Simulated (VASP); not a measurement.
Runs of VASP 6.6.1 on N. The structure is that of space group Im-3m (No. 229), or close to it. The cells are those of the table. 

| task | level | potentials or basis | cell | cutoff (eV) | gap on the mesh (eV) | pressure (GPa) |
| --- | --- | --- | --- | --- | --- | --- |
| electric field gradients | PBEsol | VASP PAW PBE potentials, release 64 (N) | a = 2.111 Å, angles 109.5°, 1 atom | 520 | none | -10.2 |
| single point | LDA | VASP PAW LDA potentials, release 64 (N) | a = 2.111 Å, angles 109.5°, 1 atom | 600 | none | -15.1 |
| single point | PBEsol | VASP PAW PBE potentials, release 64 (N) | a = 2.111 Å, angles 109.5°, 1 atom | 600 | none | -10.5 |
| single point | PBE | VASP PAW PBE potentials, release 64 (N) | a = 2.111 Å, angles 109.5°, 1 atom | 600 | none | -0.5 |
| electric field gradients | r2SCAN | VASP PAW PBE potentials, release 64 (N) | a = 2.111 Å, angles 109.5°, 1 atom | 580 | none | (b) |
| electric field gradients | LDA | VASP PAW LDA potentials, release 64 (N) | a = 2.111 Å, angles 109.5°, 1 atom | 520 | none | -15.1 |
| single point | r2SCAN | VASP PAW PBE potentials, release 64 (N) | a = 2.082 Å, angles 109.5°, 1 atom | 660 | none | 6.0 |
| single point | r2SCAN | VASP PAW PBE potentials, release 64 (N) | a = 2.111 Å, angles 109.5°, 1 atom | 660 | none | -2.9 |
| electric field gradients | r2SCAN | VASP PAW PBE potentials, release 64 (N) | a = 2.082 Å, angles 109.5°, 1 atom | 580 | none | (a) |

Alike in all rows: no spin polarisation; k mesh 16 × 16 × 16; smearing fermi-dirac 0.05 eV.

Question: Fill in the values left out.

Answer: (a) 6.1; (b) -2.8.

Caveats: the PAW data sets were made with another functional, which shifts forces and pressure a little (some runs).

A gap of «none» marks levels without a gap at the run's occupations.

Cost: 9 timed runs behind this took 5.4 to 71 s of wall time each (median 14 s), on one MPI rank of Intel Xeon 8259CL. Of these: LDA single point, 8.6 s; PBEsol single point, 11 s; PBE single point, 14 s; r2SCAN single point (2 runs), 53 to 54 s each. Launch command: `mpirun -np 1 vasp_std > vasp.out`. Each time covers all that its run computed. The hosts were shared, so the times are rough.
